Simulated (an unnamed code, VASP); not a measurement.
**Two plane-wave programs on BaTlH5**

INCAR

```
PREC     = Accurate       # precision mode
ENCUT    = 600            # plane-wave cutoff, eV
EDIFF    = 1E-6           # SCF threshold, eV
ISMEAR   = 0              # smearing method
SIGMA    = 0.1            # smearing width, eV
LREAL    = False          # projectors in reciprocal space
LASPH    = True           # aspherical terms in the spheres
NELM     = 60             # most SCF steps
ALGO     = Normal         # electronic algorithm
ISIF     = 3              # what is computed and relaxed
LWAVE    = False          # write WAVECAR
LCHARG   = False          # write CHGCAR
GGA      = PE             # functional
IBRION   = 2              # ionic algorithm
NSW      = 100            # ionic steps
EDIFFG   = -0.01          # ionic threshold
```

KPOINTS

```
Automatic mesh
0
Gamma
  10 10 6
```

Contents of POSCAR:

```
BaTlH5
1.0
    3.6986121185      0.0000000000      0.0000000000
    0.0000000000      3.6986121185      0.0000000000
    0.0000000000      0.0000000000      6.9903898712
Ba Tl H
1 1 5
Direct
    0.0000000000      0.0000000000      0.0000000000
    0.0000000000      0.0000000000      0.5000000000
    0.5000000000      0.5000000000      0.0000000000
    0.5000000000      0.0000000000      0.3172792944
    0.0000000000      0.5000000000      0.3172792944
    0.5000000000      0.0000000000      0.6827207056
    0.0000000000      0.5000000000      0.6827207056
```

Input for the unnamed code:

```yaml
crystal:
  lattice:
    - [3.6986121185, 0.0, 0.0]
    - [0.0, 3.6986121185, 0.0]
    - [0.0, 0.0, 6.9903898712]
  atoms:
    - { symbol: Ba, position: [0.0, 0.0, 0.0] }
    - { symbol: Tl, position: [0.0, 0.0, 0.5] }
    - { symbol: H, position: [0.5, 0.5, 0.0] }
    - { symbol: H, position: [0.5, 0.0, 0.3172792944] }
    - { symbol: H, position: [0.0, 0.5, 0.3172792944] }
    - { symbol: H, position: [0.5, 0.0, 0.6827207056] }
    - { symbol: H, position: [0.0, 0.5, 0.6827207056] }
basis:
  ecutwfc: 420
kpoints:
  mp_grid: { grid: [10, 10, 6] }
hamiltonian:
  xc: pbe
scf:
  occupations: { method: gaussian, width: 0.1 }
output:
  forces: true
  stress: true
  eigenvalues: true
  write_density: true
  write_potential: true
  elf: true
  volumetric_format: npy
relax:
  adjacent_minimum: "off"
  f_tol: 0.01
  max_steps: 80
  cell: { stress_tol: 0.05 }
```

Change from the starting cell: species swapped into the YbIn5Co type (P4/mmm, No. 123).

Alike in both runs: task relaxation of cell and atoms; functional PBE; k mesh 10 × 10 × 6; occupations gaussian, width 0.1 eV; no spin polarisation.

|  | VASP | unnamed code |
| --- | --- | --- |
| version | VASP 6.6.1 | unnamed code |
| potentials or method | VASP PAW PBE potentials, release 64 (Ba_sv, Tl_d, H) | scalar-relativistic, plane waves, PAW |
| plane-wave cutoff (eV) | 600 | 420 |
| valence electrons in the cell | 28 | 28 |

```tsv
	VASP	unnamed code	unnamed code less VASP
gap on the k mesh at the Fermi level, each at its own relaxed structure (eV)	none	none	-
relaxed volume (Å³/atom)	13.82	13.66	-0.154
relaxed length of the cell vector where the two differ most in proportion (Å)	3.717	3.699	-0.0187
```

A gap of «none» marks a metal or a gap that the smearing closes.

Spin-orbit coupling is off throughout.

How long it took:

- unnamed code: 45 s of wall time on 1 thread of an Arm Neoverse N1, started by `dft run input.yaml --threads 1 --pin off --max-ram 2048MiB --backend cpu --events-out ev --progress --plain --runs-dir out`.

Each run was timed once on a host shared with other jobs, which can slow it. The unnamed code's time covers its whole relaxation, of 2 steps. The unnamed code was a development build.
